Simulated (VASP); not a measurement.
# H14SO6 in VASP: single point with LDA

Aim: the single point of H14SO6 with LDA.

Program: VASP 6.6.1. These are calculated values, not measurements. Logs are shortened: lines on timing, memory, paths and dates and some standing lists are left out, and cuts for length are marked.

## 1. The cell of the first run

The cell holds a disordered packing, 21 atoms: a = 6.214 Å, b = 6.214 Å, c = 6.214 Å, α = 90.00°, β = 90.00°, γ = 90.00°.

## 2. Single point, LDA

Input file INCAR:

```
PREC = Accurate ; ENCUT = 1000
EDIFF = 1E-6 ; ISMEAR = -1
SIGMA = 0.02 ; LREAL = Auto
LASPH = True ; NELM = 120
ALGO = Normal ; ISIF = 2
LWAVE = False ; LCHARG = True
LELF = True ; LVHAR = True
NBANDS = 44 ; GGA_COMPAT = False
```

Input file KPOINTS:

```
regular mesh
0
Gamma
  1 1 1
```

Input file POSCAR:

```
H14SO6
1.0
    6.2144650000      0.0000000000      0.0000000000
    0.0000000000      6.2144650000      0.0000000000
    0.0000000000      0.0000000000      6.2144650000
O H S
6 14 1
Direct
    0.3811841153      0.6925363640      0.4048330177
    0.3465219337      0.5078590940      0.9626095911
    0.5103440189      0.8758988266      0.8838127438
    0.0400710491      0.5211962771      0.2405479542
    0.6351918928      0.0300238838      0.5051688887
    0.8299448455      0.8572168479      0.1717066041
    0.4389527415      0.8381837148      0.4358302958
    0.4464424294      0.6451850814      0.2687006333
    0.4295433870      0.3933799869      0.8946480068
    0.4077685359      0.6537702310      0.9090977551
    0.6320484209      0.8798688980      0.9885473931
    0.5704091933      0.9226947533      0.7415376932
    0.1481081974      0.5911871593      0.3397234646
    0.1373291831      0.4917064333      0.1147296009
    0.6795784545      0.1798783552      0.5289848340
    0.7305219645     -0.0325546009      0.3884246027
    0.9410369734      0.9542551406      0.1184493983
    0.9131925460      0.7083461958      0.1978340668
    0.7826925479      0.5853307098      0.8578111545
    1.0420443222      0.4839230266      0.7108291430
    0.8311874475      0.5188545215      0.6553394585
```

Potentials or basis: VASP PAW LDA potentials, release 64 (O_h, H_h, S).

On the command line:

```console
cat potpaw_LDA.64/O_h/POTCAR potpaw_LDA.64/H_h/POTCAR potpaw_LDA.64/S/POTCAR > POTCAR
mpirun -np 1 vasp_gam > vasp.out
```

OUTCAR:

```text
PREC = Accurate
   ENCUT = 1000
   EDIFF = 1E-6
   ISMEAR = -1
   LREAL = Auto
   LASPH = True
   NELM = 120
   ISIF = 2

 ion  position               nearest neighbor table
   1  0.381  0.693  0.405-   8 0.98   7 0.99
   2  0.347  0.508  0.963-   9 0.98  10 1.04
   3  0.510  0.876  0.884-  11 1.00  12 1.00
   4  0.040  0.521  0.241-  14 1.01  13 1.01
   5  0.635  0.030  0.505-  15 0.98  16 1.01
   6  0.830  0.857  0.172-  17 0.97  18 1.07
   7  0.439  0.838  0.436-   1 0.99
   8  0.446  0.645  0.269-   1 0.98
   9  0.430  0.393  0.895-   2 0.98
  10  0.408  0.654  0.909-   2 1.04
  11  0.632  0.880  0.989-   3 1.00
  12  0.570  0.923  0.742-   3 1.00
  13  0.148  0.591  0.340-   4 1.01
  14  0.137  0.492  0.115-   4 1.01
  15  0.680  0.180  0.529-   5 0.98
  16  0.731  0.967  0.388-   5 1.01
  17  0.941  0.954  0.118-   6 0.97
  18  0.913  0.708  0.198-   6 1.07
  19  0.783  0.585  0.858-  21 1.36
  20  0.042  0.484  0.711-  21 1.37
  21  0.831  0.519  0.655-  19 1.36  20 1.37

  LATTYP: Found a simple cubic cell.
 ALAT       =     6.2144650000

  Lattice vectors:

 A1 = (   6.2144650000,   0.0000000000,   0.0000000000)
 A2 = (   0.0000000000,   6.2144650000,   0.0000000000)
 A3 = (   0.0000000000,   0.0000000000,   6.2144650000)

Analysis of symmetry for initial positions (statically):
=====================================================================
 Subroutine PRICEL returns:
 Original cell was already a primitive cell.

 Routine SETGRP: Setting up the symmetry group for a
 simple cubic supercell.

 Subroutine GETGRP returns: Found  1 space group operations
 (whereof  1 operations were pure point group operations)
 out of a pool of 48 trial point group operations.

The static configuration has the point symmetry C_1 .

Analysis of symmetry for dynamics (positions and initial velocities):
=====================================================================
 Subroutine PRICEL returns:
 Original cell was already a primitive cell.

 Routine SETGRP: Setting up the symmetry group for a
 simple cubic supercell.

 Subroutine GETGRP returns: Found  1 space group operations
 (whereof  1 operations were pure point group operations)
 out of a pool of 48 trial point group operations.

The dynamic configuration has the point symmetry C_1 .

 Subroutine INISYM returns: Found  1 space group operations
 (whereof  1 operations are pure point group operations),
 and found     1 'primitive' translations

----------------------------------------------------------------------------------------

                                     Primitive cell

  volume of cell :     240.0000

  direct lattice vectors                    reciprocal lattice vectors
     6.214465000  0.000000000  0.000000000     0.160914898  0.000000000  0.000000000
     0.000000000  6.214465000  0.000000000     0.000000000  0.160914898  0.000000000
     0.000000000  0.000000000  6.214465000     0.000000000  0.000000000  0.160914898

  length of vectors
     6.214465000  6.214465000  6.214465000     0.160914898  0.160914898  0.160914898

  position of ions in fractional coordinates (direct lattice)
     0.381184115  0.692536364  0.404833018
     0.346521934  0.507859094  0.962609591
     0.510344019  0.875898827  0.883812744
     0.040071049  0.521196277  0.240547954
     0.635191893  0.030023884  0.505168889
     0.829944846  0.857216848  0.171706604
     0.438952742  0.838183715  0.435830296
     0.446442429  0.645185081  0.268700633
     0.429543387  0.393379987  0.894648007
     0.407768536  0.653770231  0.909097755
     0.632048421  0.879868898  0.988547393
     0.570409193  0.922694753  0.741537693
     0.148108197  0.591187159  0.339723465
     0.137329183  0.491706433  0.114729601
     0.679578455  0.179878355  0.528984834
     0.730521964  0.967445399  0.388424603
     0.941036973  0.954255141  0.118449398
     0.913192546  0.708346196  0.197834067
     0.782692548  0.585330710  0.857811154
     0.042044322  0.483923027  0.710829143
     0.831187447  0.518854522  0.655339459

  ion indices of the primitive-cell ions
   primitive index   ion index
                 1           1
                 2           2
                 3           3
                 4           4
                 5           5
                 6           6
                 7           7
                 8           8
                 9           9
                10          10
                11          11
                12          12
                13          13
                14          14
                15          15
                16          16
                17          17
                18          18
                19          19
                20          20
                21          21

----------------------------------------------------------------------------------------

 KPOINTS: regular mesh

Automatic generation of k-mesh.
 Grid dimensions read from file:
 generate k-points for:    1    1    1

 Generating k-lattice:

  Cartesian coordinates                     Fractional coordinates (reciprocal lattice)
     0.160914898  0.000000000  0.000000000     1.000000000  0.000000000  0.000000000
     0.000000000  0.160914898  0.000000000     0.000000000  1.000000000  0.000000000
     0.000000000  0.000000000  0.160914898     0.000000000  0.000000000  1.000000000

  Length of vectors
     0.160914898  0.160914898  0.160914898

  Shift w.r.t. Gamma in fractional coordinates (k-lattice)
     0.000000000  0.000000000  0.000000000

 Subroutine IBZKPT returns following result:
 ===========================================

 Found      1 irreducible k-points:

 Following reciprocal coordinates:
            Coordinates               Weight
  0.000000  0.000000  0.000000      1.000000
   k-points           NKPTS =      1   k-points in BZ     NKDIM =      1   number of bands    NBANDS=     44
   number of dos      NEDOS =    301   number of ions     NIONS =     21
   total plane-waves  NPLWV = 262144
   dimension x,y,z NGX =    64 NGY =   64 NGZ =   64
   dimension x,y,z NGXF=   128 NGYF=  128 NGZF=  128
   ions per type =               6  14   1
   NGX,Y,Z   is equivalent  to a cutoff of  17.12, 17.12, 17.12 a.u.
   NGXF,Y,Z  is equivalent  to a cutoff of  34.24, 34.24, 34.24 a.u.
 SYSTEM =  unknown system
   PREC   = accura    normal or accurate (medium, high low for compatibility)
   ISTART =      0    job   : 0-new  1-cont  2-samecut
   ICHARG =      2    charge: 1-file 2-atom 10-const
   ISPIN  =      1    spin polarized calculation?
   LNONCOLLINEAR =      F non collinear calculations
   LSORBIT =      F    spin-orbit coupling
   LASPH  =      T    aspherical Exc in radial PAW
   ENCUT  = 1000.0 eV  73.50 Ry    8.57 a.u.  16.02 16.02 16.02*2*pi/ulx,y,z
   NELM   =    120;   NELMIN=  2; NELMDL= -5     # of ELM steps
   EDIFF  = 0.1E-05   stopping-criterion for ELM
   LREAL  =      T    real-space projection
   EDIFFG = 0.1E-04   stopping-criterion for IOM
   NSW    =      0    number of steps for IOM
   IBRION =     -1    ionic relax: 0-MD 1-quasi-New 2-CG
   NFREE  =      0    steps in history (QN), initial steepest desc. (CG)
   ISIF   =      2    stress and relaxation
   ISYM   =      2    0-nonsym 1-usesym 2-fastsym
   POTIM  = 0.5000    time-step for ionic-motion
   TEBEG  =    0.0;   TEEND  =   0.0 temperature during run
   PSTRESS=    0.0 pullay stress
   NELECT =      56.0000    total number of electrons
   NUPDOWN=      -1.0000    fix difference up-down
   EMIN   =  10.00;   EMAX   =-10.00  energy-range for DOS
   EFERMI =   0.00;   METHOD = LEGACY
   ISMEAR =    -1;   SIGMA  =   0.02  broadening in eV -4-tet -1-fermi 0-gaus
   EFERMI_NEDOS =   21; number of points for ismear=-14 and -15
   IALGO  =     38    algorithm
   IMIX   =      4    mixing-type and parameters
     AMIX     =   0.40;   BMIX     =  1.00
     AMIX_MAG =   1.60;   BMIX_MAG =  1.00
  volume/ion in A,a.u.               =      11.43        77.12
  Fermi-wavevector in a.u.,A,eV,Ry     =   1.007861  1.904580 13.820564  1.015783
  Thomas-Fermi vector in A             =   2.140692
   LORBIT       =      0    0 simple, 1 ext, 2 COOP (PROOUT), +10 PAW based schemes
   GGA     = CA    functional components
   LHFCALC =     F    Hartree Fock is set to
   AEXX    =    0.0000 exact exchange contribution
   IVDW    =     0    specifies the selected vdW correction
   LEPSILON=     F    determine dielectric tensor
   LRPA    =     F    only Hartree local field effects (RPA)
 non-spin polarized calculation
  energy-cutoff  :     1000.00
  volume of cell :      240.00
 maximum number of plane-waves:      8539
   NGX = 33   NGY = 33   NGZ = 33

 number of electron      56.0000001 magnetization

 Free energy of the ion-electron system (eV)
  ---------------------------------------------------
  ext. energy  EPLUGINS =         0.00000000
  ---------------------------------------------------
  free energy    TOTEN  =      -105.54659882 eV

  energy without entropy =     -105.54659882  energy(sigma->0) =     -105.54659882

 E-fermi :  -2.2501     XC(G=0):  -6.9942

 val. band max:       -2.8235033445   @ k =   0.0000   0.0000   0.0000
 cond. band min:       1.0616104002   @ k =   0.0000   0.0000   0.0000
 fundamental gap:      3.8851137447
 Fermi energy:        -2.2500507702

 k-point     1 :       0.0000    0.0000    0.0000
  band No.  band energies     occupation
      1     -22.2894      2.00000
      2     -21.6529      2.00000
      3     -21.5708      2.00000
      4     -21.4783      2.00000
      5     -20.9949      2.00000
      6     -20.7378      2.00000
      7     -14.8383      2.00000
      8     -10.3731      2.00000
      9     -10.1800      2.00000
     10      -9.9756      2.00000
     11      -9.7194      2.00000
     12      -9.4079      2.00000
     13      -9.1829      2.00000
     14      -7.6463      2.00000
     15      -7.3326      2.00000
     16      -6.9794      2.00000
     17      -6.8632      2.00000
     18      -6.0319      2.00000
     19      -5.9182      2.00000
     20      -5.4273      2.00000
     21      -4.8424      2.00000
     22      -4.4278      2.00000
     23      -4.2851      2.00000
     24      -4.2545      2.00000
     25      -4.0600      2.00000
     26      -3.7971      2.00000
     27      -3.7280      2.00000
     28      -2.8235      2.00000
     29       1.0616      0.00000
     30       2.8792      0.00000
     31       3.8271      0.00000
     32       4.7135      0.00000
     33       4.8182      0.00000
     34       5.1975      0.00000
     35       5.4219      0.00000
     36       5.5875      0.00000
     37       6.1876      0.00000
     38       6.3665      0.00000
     39       6.8457      0.00000
     40       7.1632      0.00000
 [bands above 40 left out]

------------------------ aborting loop because EDIFF is reached ----------------------------------------

  FORCE on cell =-STRESS in cart. coord.  units (eV):
  Direction    XX          YY          ZZ          XY          YZ          ZX
  --------------------------------------------------------------------------------------
  -------------------------------------------------------------------------------------
  Total       -0.4976824     -1.2625271     -0.4908021     -0.6071766     -0.2588091     -0.3711499
  in kB       -3.3223981     -8.4283015     -3.2764668     -4.0533527     -1.7277421     -2.4776997
  external PRESSURE =      -5.0090554 kB  Pullay stress =       0.0000000 kB

 VOLUME and BASIS-vectors are now :
 -----------------------------------------------------------------------------
  energy-cutoff  :     1000.00
  volume of cell :      240.00
      direct lattice vectors                 reciprocal lattice vectors
     6.214465000  0.000000000  0.000000000     0.160914898  0.000000000  0.000000000
     0.000000000  6.214465000  0.000000000     0.000000000  0.160914898  0.000000000
     0.000000000  0.000000000  6.214465000     0.000000000  0.000000000  0.160914898

 POSITION                                       TOTAL-FORCE (eV/Angst)
 -----------------------------------------------------------------------------------
      2.36886      4.30374      2.51582         0.020413     -0.061265     -0.064674
      2.15345      3.15607      5.98210         0.042976      0.056217     -0.155007
      3.17152      5.44324      5.49242        -0.032619     -0.084285     -0.028837
      0.24902      3.23896      1.49488         0.011824      0.116901      0.004567
      3.94738      0.18658      3.13935        -0.015791     -0.082016     -0.034660
      5.15766      5.32714      1.06706        -0.023006      0.038105     -0.002440
      2.72786      5.20886      2.70845         0.004424      0.010468     -0.002176
      2.77440      4.00948      1.66983        -0.009889      0.052213      0.091309
      2.66938      2.44465      5.55976        -0.048795      0.005555      0.053742
      2.53406      4.06283      5.64956        -0.026329      0.002132      0.024485
      3.92784      5.46791      6.14329         0.097807     -0.035254      0.113754
      3.54479      5.73405      4.60826        -0.004893      0.008948     -0.069904
      0.92041      3.67391      2.11120        -0.023418      0.002263      0.033177
      0.85343      3.05569      0.71298         0.052509     -0.005987     -0.062300
      4.22322      1.11785      3.28736        -0.001812      0.098930      0.058150
      4.53980      6.01216      2.41385        -0.005766     -0.030758     -0.010515
      5.84804      5.93019      0.73610         0.016573      0.061070     -0.004088
      5.67500      4.40199      1.22943         0.002876     -0.044373      0.044862
      4.86402      3.63752      5.33084        -0.013091     -0.066373     -0.085343
      0.26128      3.00732      4.41742        -0.279455     -0.023695     -0.064743
      5.16539      3.22440      4.07258         0.235461     -0.018796      0.160642
 -----------------------------------------------------------------------------------
    total drift:                               -0.001127      0.001556     -0.005257

  FREE ENERGIE OF THE ION-ELECTRON SYSTEM (eV)
  ---------------------------------------------------
  free  energy   TOTEN  =      -105.5465988200 eV

  energy  without entropy=     -105.5465988200  energy(sigma->0) =     -105.54659882
```

Run time: 34 s. Hardware: 1 thread of AMD EPYC 7R13 (Zen 3), shared host; peak memory 0.37 GiB.

Results:

```
Free energy   : -105.5466 eV
Pressure      : -0.5 GPa
Largest force : 0.288 eV/Å
```

Forces in eV/Å, atoms in the order of the input:
```
O    0.020 -0.061 -0.065
O    0.043  0.056 -0.155
O   -0.033 -0.084 -0.029
O    0.012  0.117  0.005
O   -0.016 -0.082 -0.035
O   -0.023  0.038 -0.002
H    0.004  0.010 -0.002
H   -0.010  0.052  0.091
H   -0.049  0.006  0.054
H   -0.026  0.002  0.024
H    0.098 -0.035  0.114
H   -0.005  0.009 -0.070
H   -0.023  0.002  0.033
H    0.053 -0.006 -0.062
H   -0.002  0.099  0.058
H   -0.006 -0.031 -0.011
H    0.017  0.061 -0.004
H    0.003 -0.044  0.045
H   -0.013 -0.066 -0.085
H   -0.279 -0.024 -0.065
S    0.235 -0.019  0.161
```

Levels at points of the mesh, in eV from the Fermi level:
```tsv
k point	band 25	band 26	band 27	band 28	band 29	band 30	band 31	band 32
(0.00, 0.00, 0.00)	-1.81	-1.55	-1.48	-0.57	3.31	5.13	6.08	6.96
```

Caveat: the k points lie up to 1.01 Å⁻¹ apart, too coarse for converged energies, forces and pressures.
